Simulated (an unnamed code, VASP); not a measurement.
**Two plane-wave programs on NbAg3**

File POSCAR:

```
NbAg3
1.0
    0.0000000000      4.1177915800      0.0000000000
    4.1177915800      0.0000000000      0.0000000000
    2.0588957900      2.0588957900     -4.1810765300
Ag Nb
3 1
Direct
    0.7500000000      0.2500000000      0.5000000000
    0.2500000000      0.7500000000      0.5000000000
    0.5000000000      0.5000000000      0.0000000000
    0.0000000000      0.0000000000      0.0000000000
```

File INCAR.step1:

```
  PREC = Accurate
  ENCUT = 600
  ISMEAR = -1
  SIGMA = 0.1
  LREAL = False
  LASPH = True
  NELM = 150
  LMAXMIX = 4
  LDAU = True
  LDAUTYPE = 2
  LDAUL = -1 2
  LDAUU = 0 2.89
  LDAUJ = 0 0
  GGA = PE
  ALGO = Normal
  EDIFF = 1E-4
  LWAVE = True
  LCHARG = False
```

The input INCAR.step2:

```
  PREC = Accurate
  ENCUT = 600
  EDIFF = 1E-6
  ISMEAR = -1
  SIGMA = 0.1
  LREAL = False
  LASPH = True
  NELM = 150
  ALGO = Normal
  ISIF = 3
  LWAVE = False
  LCHARG = False
  LMAXMIX = 4
  LDAU = True
  LDAUTYPE = 2
  LDAUL = -1 2
  LDAUU = 0 2.89
  LDAUJ = 0 0
  LDAUPRINT = 1
  METAGGA = R2SCAN
  LMIXTAU = True
  IBRION = 2
  NSW = 60
  EDIFFG = -0.01
  ISTART = 1
```

Contents of KPOINTS:

```
Automatic mesh
0
Gamma
  5 5 5
```

Input for the unnamed code:

```yaml
crystal:
  lattice:
    - [0.0, 4.11779158, 0.0]
    - [4.11779158, 0.0, 0.0]
    - [2.05889579, 2.05889579, -4.18107653]
  atoms:
    - { symbol: Ag, position: [0.75, 0.25, 0.5] }
    - { symbol: Ag, position: [0.25, 0.75, 0.5] }
    - { symbol: Ag, position: [0.5, 0.5, 0.0] }
    - { symbol: Nb, position: [0.0, 0.0, 0.0] }
  symmetry: { tolerance: 0.0003 }
kpoints:
  mp_grid: { grid: [5, 5, 5], shift: [0, 0, 0] }
magnetization:
  spin_polarized: false
scf:
  occupations: { method: fermi_dirac }
  initial_density: { chi_scale: 0.1 }
hamiltonian:
  pseudopotentials: { kind: paw }
  xc: r2scan
  hubbard:
    projectors: all-electron-ortho-atomic
    sites: [{ species: Nb, l: d, u_eff: 2.89 }]
basis:
  ecutwfc: 500
output:
  forces: true
  stress: true
  eigenvalues: true
relax:
  max_steps: 40
  cell: {}
```

Alike in both runs: task relaxation of cell and atoms; functional r2SCAN; k mesh 5 × 5 × 5; no spin polarisation; Hubbard terms Nb d U = 2.89 eV.

|  | VASP | unnamed code |
| --- | --- | --- |
| version | VASP 6.6.1 | unnamed code |
| potentials or method | VASP PAW PBE potentials, release 64 (Ag, Nb_sv), cutoff 600 eV | PAW plane waves |
| occupations | fermi-dirac, width 0.1 eV | fermi-dirac |
| valence electrons in the cell | 46 | 70 |

```tsv
	VASP	unnamed code	unnamed code less VASP
gap on the k mesh at the Fermi level, each at its own relaxed structure (eV)	none	none	-
relaxed volume (Å³/atom)	17.41	17.58	+0.170
relaxed cell length with the largest relative difference (Å)	4.576	4.220	-0.3561
```

VASP's potentials were made for PBE, not for r2SCAN. The programs project onto different local orbitals, so the same U acts differently, and such runs can settle in different states. A gap of «none» marks a metal or a gap that the smearing closes. VASP's potentials hold 46 valence electrons a cell and the unnamed code's 70, so a difference there can come from the potentials and not from the codes. The unnamed code's warnings: filled band counts differ across k points.

Cost of the runs:

|  | unnamed code | VASP |
| --- | --- | --- |
| wall time | 26 s | not given |
| run on | 1 thread | 1 core |
| processor | AMD EPYC 9R45 (Zen 5) | Intel Xeon Platinum 8375C (Ice Lake) |
| launch command | `dft run input.yaml --threads 1 --pin off --max-ram 2560MiB --backend cpu --events-out ev --progress --plain --runs-dir out` | `mpirun -np 1 vasp_std > vasp.out` |

Each time is that of a single run on a host shared with other jobs, which can slow it. The unnamed code's time covers its whole relaxation, of 6 steps. The unnamed code was a development build.
